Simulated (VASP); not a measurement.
# CaF2 (Imm2) in VASP: notebook

The runs below take CaF2 through single point, with PBEsol.

Program: VASP 6.6.1. These are calculated values, not measurements. Logs are shortened: lines on timing, memory, paths and dates and some standing lists are left out, and cuts for length are marked.

### 1 The cell of the first run

The structure is orthorhombic, space group Imm2 (No. 44). Conventional cell: a = 3.862 Å, b = 3.862 Å, c = 5.462 Å, α = 90.00°, β = 90.00°, γ = 90.00°. Within 3.1 Å of Ca (site symmetry mm2) lie 8 F at 2.36 to 2.37 Å. F (site symmetry mm2) has 4 Ca at 2.37 Å and 6 F at 2.72 to 2.74 Å within 3.1 Å. Within 3.1 Å of F (site symmetry mm2) lie 4 Ca at 2.36 to 2.37 Å and 6 F at 2.72 to 2.74 Å.

### 2 Single point, PBEsol

Input file INCAR:

```
SYSTEM = CaF2
  PREC = Accurate
  ENCUT = 600
  EDIFF = 1E-6
  ISMEAR = 0
  SIGMA = 0.01
  LREAL = .False.
  LASPH = .True.
  NELM = 120
  ALGO = Normal
  ISIF = 2
  LWAVE = .False.
  LCHARG = .True.
  GGA = PS
  LELF = .True.
  LVHAR = .True.
  NBANDS = 19
  GGA_COMPAT = .False.
```

Input file KPOINTS:

```
regular mesh
0
Gamma
  5 5 5
  0 0 0
```

Input file POSCAR:

```
CaF2
1.0
    0.0000000000      2.7310000000      2.7310000000
    2.7310000000      0.0000000000      2.7310000000
    2.7310000000      2.7310000000      0.0000000000
Ca F
1 2
Direct
    0.0000000000      0.0000000000      0.0000000000
    0.2500000000      0.2500000000      0.2500000000
    0.7481691688      0.7518308312      0.7481691688
```

Potentials or basis: VASP PAW PBE potentials, release 64 (Ca_sv, F).

Command:

```console
cat potpaw_PBE.64/Ca_sv/POTCAR potpaw_PBE.64/F/POTCAR > POTCAR
mpirun -np 1 vasp_std > vasp.out
```

OUTCAR:

```text
SYSTEM = CaF2
   PREC = Accurate
   ENCUT = 600
   EDIFF = 1E-6
   ISMEAR = 0
   LREAL = .False.
   LASPH = .True.
   NELM = 120
   ISIF = 2
   GGA = PS

 ion  position               nearest neighbor table
   1  0.000  0.000  0.000-   3 2.36   3 2.36   2 2.37   2 2.37   2 2.37   2 2.37   3 2.37   3 2.37

   2  0.250  0.250  0.250-   1 2.37   1 2.37   1 2.37   1 2.37
   3  0.748  0.752  0.748-   1 2.36   1 2.36   1 2.37   1 2.37

  LATTYP: Found a face centered cubic cell.
 ALAT       =     5.4620000000

  Lattice vectors:

 A1 = (   0.0000000000,   2.7310000000,   2.7310000000)
 A2 = (   2.7310000000,   0.0000000000,   2.7310000000)
 A3 = (   2.7310000000,   2.7310000000,   0.0000000000)

Analysis of symmetry for initial positions (statically):
=====================================================================
 Subroutine PRICEL returns:
 Original cell was already a primitive cell.

 Routine SETGRP: Setting up the symmetry group for a
 face centered cubic supercell.

 Subroutine GETGRP returns: Found  4 space group operations
 (whereof  4 operations were pure point group operations)
 out of a pool of 48 trial point group operations.

The static configuration has the point symmetry C_2v.

Analysis of symmetry for dynamics (positions and initial velocities):
=====================================================================
 Subroutine PRICEL returns:
 Original cell was already a primitive cell.

 Routine SETGRP: Setting up the symmetry group for a
 face centered cubic supercell.

 Subroutine GETGRP returns: Found  4 space group operations
 (whereof  4 operations were pure point group operations)
 out of a pool of 48 trial point group operations.

The dynamic configuration has the point symmetry C_2v.

 Subroutine INISYM returns: Found  4 space group operations
 (whereof  4 operations are pure point group operations),
 and found     1 'primitive' translations

----------------------------------------------------------------------------------------

                                     Primitive cell

  volume of cell :      40.7376

  direct lattice vectors                    reciprocal lattice vectors
     0.000000000  2.731000000  2.731000000    -0.183083120  0.183083120  0.183083120
     2.731000000  0.000000000  2.731000000     0.183083120 -0.183083120  0.183083120
     2.731000000  2.731000000  0.000000000     0.183083120  0.183083120 -0.183083120

  length of vectors
     3.862217239  3.862217239  3.862217239     0.317109265  0.317109265  0.317109265

  position of ions in fractional coordinates (direct lattice)
     0.000000000  0.000000000  0.000000000
     0.250000000  0.250000000  0.250000000
     0.748169169  0.751830831  0.748169169

  ion indices of the primitive-cell ions
   primitive index   ion index
                 1           1
                 2           2
                 3           3

----------------------------------------------------------------------------------------

 KPOINTS: regular mesh

Automatic generation of k-mesh.
 Grid dimensions read from file:
 generate k-points for:    5    5    5

 Generating k-lattice:

  Cartesian coordinates                     Fractional coordinates (reciprocal lattice)
    -0.036616624  0.036616624  0.036616624     0.200000000  0.000000000  0.000000000
     0.036616624 -0.036616624  0.036616624     0.000000000  0.200000000  0.000000000
     0.036616624  0.036616624 -0.036616624     0.000000000  0.000000000  0.200000000

  Length of vectors
     0.063421853  0.063421853  0.063421853

  Shift w.r.t. Gamma in fractional coordinates (k-lattice)
     0.000000000  0.000000000  0.000000000

 Subroutine IBZKPT returns following result:
 ===========================================

 Found     27 irreducible k-points:

 Following reciprocal coordinates:
            Coordinates               Weight
  0.000000  0.000000  0.000000      1.000000
  0.200000  0.000000  0.000000      4.000000
  0.000000  0.200000  0.000000      4.000000
  0.400000  0.000000  0.000000      4.000000
  0.000000  0.400000  0.000000      4.000000
  0.200000  0.200000  0.000000      4.000000
[... 16 lines left out ...]
 -0.400000  0.200000 -0.400000      2.000000
 -0.400000  0.400000  0.200000      8.000000
 [... further k-points ...]
   k-points           NKPTS =     27   k-points in BZ     NKDIM =     27   number of bands    NBANDS=     19
   number of dos      NEDOS =    301   number of ions     NIONS =      3
   total plane-waves  NPLWV =  32768
   dimension x,y,z NGX =    32 NGY =   32 NGZ =   32
   dimension x,y,z NGXF=    64 NGYF=   64 NGZF=   64
   ions per type =               1   2
   NGX,Y,Z   is equivalent  to a cutoff of  13.77, 13.77, 13.77 a.u.
   NGXF,Y,Z  is equivalent  to a cutoff of  27.55, 27.55, 27.55 a.u.
 SYSTEM =  CaF2
   PREC   = accura    normal or accurate (medium, high low for compatibility)
   ISTART =      0    job   : 0-new  1-cont  2-samecut
   ICHARG =      2    charge: 1-file 2-atom 10-const
   ISPIN  =      1    spin polarized calculation?
   LNONCOLLINEAR =      F non collinear calculations
   LSORBIT =      F    spin-orbit coupling
   LASPH  =      T    aspherical Exc in radial PAW
   ENCUT  =  600.0 eV  44.10 Ry    6.64 a.u.   7.71  7.71  7.71*2*pi/ulx,y,z
   NELM   =    120;   NELMIN=  2; NELMDL= -5     # of ELM steps
   EDIFF  = 0.1E-05   stopping-criterion for ELM
   LREAL  =      F    real-space projection
   EDIFFG = 0.1E-04   stopping-criterion for IOM
   NSW    =      0    number of steps for IOM
   IBRION =     -1    ionic relax: 0-MD 1-quasi-New 2-CG
   NFREE  =      0    steps in history (QN), initial steepest desc. (CG)
   ISIF   =      2    stress and relaxation
   ISYM   =      2    0-nonsym 1-usesym 2-fastsym
   POTIM  = 0.5000    time-step for ionic-motion
   TEBEG  =    0.0;   TEEND  =   0.0 temperature during run
   PSTRESS=    0.0 pullay stress
   NELECT =      24.0000    total number of electrons
   NUPDOWN=      -1.0000    fix difference up-down
   EMIN   =  10.00;   EMAX   =-10.00  energy-range for DOS
   EFERMI =   0.00;   METHOD = LEGACY
   ISMEAR =     0;   SIGMA  =   0.01  broadening in eV -4-tet -1-fermi 0-gaus
   EFERMI_NEDOS =   21; number of points for ismear=-14 and -15
   IALGO  =     38    algorithm
   IMIX   =      4    mixing-type and parameters
     AMIX     =   0.40;   BMIX     =  1.00
     AMIX_MAG =   1.60;   BMIX_MAG =  1.00
  volume/ion in A,a.u.               =      13.58        91.64
  Fermi-wavevector in a.u.,A,eV,Ry     =   1.372398  2.593457 25.626266  1.883477
  Thomas-Fermi vector in A             =   2.498009
   LORBIT       =      0    0 simple, 1 ext, 2 COOP (PROOUT), +10 PAW based schemes
   GGA     = PS    functional components
   LHFCALC =     F    Hartree Fock is set to
   AEXX    =    0.0000 exact exchange contribution
   IVDW    =     0    specifies the selected vdW correction
   LEPSILON=     F    determine dielectric tensor
   LRPA    =     F    only Hartree local field effects (RPA)
 non-spin polarized calculation
 Gauss-broadening in eV      SIGMA  =   0.01
  energy-cutoff  :      600.00
  volume of cell :       40.74
 maximum number of plane-waves:      1369
   NGX = 15   NGY = 15   NGZ = 15

 number of electron      23.9999991 magnetization

 Free energy of the ion-electron system (eV)
  ---------------------------------------------------
  ext. energy  EPLUGINS =         0.00000000
  ---------------------------------------------------
  free energy    TOTEN  =       -17.90222383 eV

  energy without entropy =      -17.90222383  energy(sigma->0) =      -17.90222383

 E-fermi :  -1.0773     XC(G=0):  -9.8973

 val. band max:       -1.1471453960   @ k =   0.4000   0.0000  -0.4000
 cond. band min:       6.0087705149   @ k =   0.0000   0.0000   0.0000
 fundamental gap:      7.1559159109
 Fermi energy:        -1.0772898868

 k-point     1 :       0.0000    0.0000    0.0000
  band No.  band energies     occupation
      1     -36.8954      2.00000
      2     -20.9081      2.00000
      3     -20.1184      2.00000
      4     -17.9203      2.00000
      5     -17.9199      2.00000
      6     -17.9195      2.00000
[... 11 lines left out ...]
     18      10.1534      0.00000
     19      15.6624      0.00000

 k-point     2 :       0.2000    0.0000    0.0000
  band No.  band energies     occupation
      1     -36.8833      2.00000
      2     -20.9944      2.00000
      3     -20.2264      2.00000
      4     -17.9354      2.00000
      5     -17.9350      2.00000
      6     -17.7494      2.00000
[... 11 lines left out ...]
     18      10.0453      0.00000
     19      14.1728      0.00000

 k-point     3 :       0.0000    0.2000    0.0000
  band No.  band energies     occupation
      1     -36.8834      2.00000
      2     -20.9907      2.00000
      3     -20.2278      2.00000
      4     -17.9351      2.00000
      5     -17.9347      2.00000
      6     -17.7530      2.00000
[... 11 lines left out ...]
     18      10.0582      0.00000
     19      14.1878      0.00000

 k-point     4 :       0.4000    0.0000    0.0000
  band No.  band energies     occupation
      1     -36.8637      2.00000
      2     -21.0477      2.00000
      3     -20.4912      2.00000
      4     -17.9596      2.00000
      5     -17.9595      2.00000
      6     -17.4593      2.00000
[... 11 lines left out ...]
     18       9.8854      0.00000
     19      12.6323      0.00000

 k-point     5 :       0.0000    0.4000    0.0000
  band No.  band energies     occupation
      1     -36.8639      2.00000
      2     -21.0368      2.00000
      3     -20.4965      2.00000
      4     -17.9592      2.00000
      5     -17.9591      2.00000
      6     -17.4674      2.00000
[... 11 lines left out ...]
     18       9.9045      0.00000
     19      12.6368      0.00000

 k-point     6 :       0.2000    0.2000    0.0000
  band No.  band energies     occupation
      1     -36.8794      2.00000
      2     -21.0391      2.00000
      3     -20.2287      2.00000
      4     -17.9577      2.00000
      5     -17.9576      2.00000
      6     -17.6750      2.00000
[... 11 lines left out ...]
     18       9.9915      0.00000
     19      15.1217      0.00000

 k-point     7 :       0.2000    0.0000    0.2000
  band No.  band energies     occupation
      1     -36.8794      2.00000
      2     -21.0390      2.00000
      3     -20.2287      2.00000
      4     -17.9580      2.00000
      5     -17.9573      2.00000
      6     -17.6750      2.00000
[... 11 lines left out ...]
     18      10.0052      0.00000
     19      15.1218      0.00000

 k-point     8 :       0.4000    0.2000    0.0000
  band No.  band energies     occupation
      1     -36.8623      2.00000
      2     -21.0892      2.00000
      3     -20.4598      2.00000
      4     -17.9844      2.00000
      5     -17.8960      2.00000
      6     -17.4935      2.00000
[... 256 lines left out ...]
 k-point    20 :       0.4000    0.0000    0.4000
  band No.  band energies     occupation
      1     -36.8534      2.00000
      2     -21.2190      2.00000
      3     -20.4001      2.00000
      4     -18.0186      2.00000
      5     -18.0180      2.00000
      6     -17.2981      2.00000
[... 11 lines left out ...]
     18      10.6045      0.00000
     19      15.2450      0.00000

 k-point    21 :      -0.4000    0.4000    0.0000
  band No.  band energies     occupation
      1     -36.8493      2.00000
      2     -21.1240      2.00000
      3     -20.6122      2.00000
      4     -18.0146      2.00000
      5     -17.8663      2.00000
      6     -17.3485      2.00000
[... 11 lines left out ...]
     18      13.0135      0.00000
     19      13.2053      0.00000

 k-point    22 :       0.4000    0.0000   -0.4000
  band No.  band energies     occupation
      1     -36.8493      2.00000
      2     -21.1234      2.00000
      3     -20.6147      2.00000
      4     -18.0149      2.00000
      5     -17.8629      2.00000
      6     -17.3494      2.00000
[... 11 lines left out ...]
     18      13.0167      0.00000
     19      13.2056      0.00000

 k-point    23 :      -0.4000    0.2000   -0.4000
  band No.  band energies     occupation
      1     -36.8493      2.00000
      2     -21.1241      2.00000
      3     -20.6099      2.00000
      4     -18.0143      2.00000
      5     -17.8699      2.00000
      6     -17.3478      2.00000
[... 11 lines left out ...]
     18      13.0116      0.00000
     19      13.2040      0.00000

 k-point    24 :      -0.4000    0.4000    0.2000
  band No.  band energies     occupation
      1     -36.8518      2.00000
      2     -21.0140      2.00000
      3     -20.7191      2.00000
      4     -18.0147      2.00000
      5     -17.7185      2.00000
      6     -17.4915      2.00000
[... 11 lines left out ...]
     18      11.8900      0.00000
     19      14.0299      0.00000

 [... further k-points ...]
[... 5 lines left out ...]
  --------------------------------------------------------------------------------------
  -------------------------------------------------------------------------------------
  Total       -0.4230278     -0.4224997     -0.4230278      0.0000000      0.0000000     -0.0224418
  in kB      -16.6373599    -16.6165887    -16.6373599      0.0000000      0.0000000     -0.8826176
  external PRESSURE =     -16.6304362 kB  Pullay stress =       0.0000000 kB

 VOLUME and BASIS-vectors are now :
 -----------------------------------------------------------------------------
  energy-cutoff  :      600.00
  volume of cell :       40.74
      direct lattice vectors                 reciprocal lattice vectors
     0.000000000  2.731000000  2.731000000    -0.183083120  0.183083120  0.183083120
     2.731000000  0.000000000  2.731000000     0.183083120 -0.183083120  0.183083120
     2.731000000  2.731000000  0.000000000     0.183083120  0.183083120 -0.183083120

 POSITION                                       TOTAL-FORCE (eV/Angst)
 -----------------------------------------------------------------------------------
      0.00000      0.00000      0.00000         0.000000     -0.020665      0.000000
      1.36550      1.36550      1.36550         0.000000     -0.023060      0.000000
      4.09650      4.08650      4.09650         0.000000      0.043724      0.000000
 -----------------------------------------------------------------------------------
    total drift:                                0.000000     -0.000368      0.000000

  FREE ENERGIE OF THE ION-ELECTRON SYSTEM (eV)
  ---------------------------------------------------
  free  energy   TOTEN  =       -17.9022238304 eV

  energy  without entropy=      -17.9022238304  energy(sigma->0) =      -17.90222383
```

Run time: 12 s. Hardware: 1 thread of Intel Xeon 6975P-C (Granite Rapids), shared host; peak memory 0.18 GiB.

Results:

| Property | Result |
| --- | --- |
| Free energy | -17.9022 eV |
| Pressure | -1.7 GPa |
| Largest force | 0.044 eV/Å |
| Band gap on the k mesh | 7.16 eV (least direct gap 7.35 eV) |

Forces in eV/Å, atoms in the order of the input:
```
Ca   0.000 -0.021  0.000
F    0.000 -0.023  0.000
F    0.000  0.044  0.000
```

Stress tensor (GPa, compression positive):
```
-1.66  0.00 -0.09
 0.00 -1.66  0.00
-0.09  0.00 -1.66
```

Caveat: the PAW data sets were made with another functional, which shifts forces and pressure a little; an odd mesh through Γ misses points on the zone boundary, where band edges can lie.

[end of part 1 of 2]
